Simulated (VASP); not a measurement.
A run of VASP 6.6.1 is set up as follows.

The input INCAR:

```
SYSTEM = Ga
ALGO     = Normal         ! electronic algorithm
EDIFF    = 1E-6           ! SCF threshold, eV
ENCUT    = 520            ! plane-wave cutoff, eV
GGA      = PS             ! functional
ISIF     = 2              ! what is computed and relaxed
ISMEAR   = -1             ! smearing method
LASPH    = .True.         ! aspherical terms in the spheres
LCHARG   = .False.        ! write CHGCAR
LREAL    = .False.        ! projectors in reciprocal space
LWAVE    = .False.        ! write WAVECAR
NBANDS   = 34             ! bands
NELM     = 60             ! most SCF steps
PREC     = Accurate       ! precision mode
SIGMA    = 0.05           ! smearing width, eV
```

KPOINTS

```
k-points
0
Gamma
  9 9 7
  0 0 0
```

The input POSCAR:

```
Ga
1.0
    2.2562268114     -3.7939010332      0.0000000000
    2.2562268114      3.7939010332      0.0000000000
    0.0000000000      0.0000000000      4.4610304101
Ga
4
Direct
    0.8443498468      0.1556501532      0.0845942113
    0.6556501532      0.3443498468      0.5845942113
    0.1556501532      0.8443498468      0.9154057887
    0.3443498468      0.6556501532      0.4154057887
```

Potentials or basis: VASP PAW PBE potentials, release 64 (Ga_d).

Command:

```console
$ cat potpaw_PBE.64/Ga_d/POTCAR > POTCAR
$ mpirun -np 1 vasp_std > vasp.out
```

Question: What does it give for the largest force?

Answer: 0.004 eV/Å.

Question: What does it give for the band gap on the k mesh?

Answer: Zero (bands 26 and 27 overlap by 0.93 eV).

Forces in eV/Å, atoms in the order of the input:
```
Ga   0.000 -0.003 -0.002
Ga   0.000  0.003 -0.002
Ga   0.000  0.003  0.002
Ga   0.000 -0.003  0.002
```

Caveat: the PAW data sets were made with another functional, which shifts forces and pressure a little.

Run time: the PBEsol single point behind this (4 atoms in its input) took 3.1 min of wall time on one MPI rank of Intel Xeon Platinum 8488C (Sapphire Rapids). The host was shared with other jobs, which can slow a run.
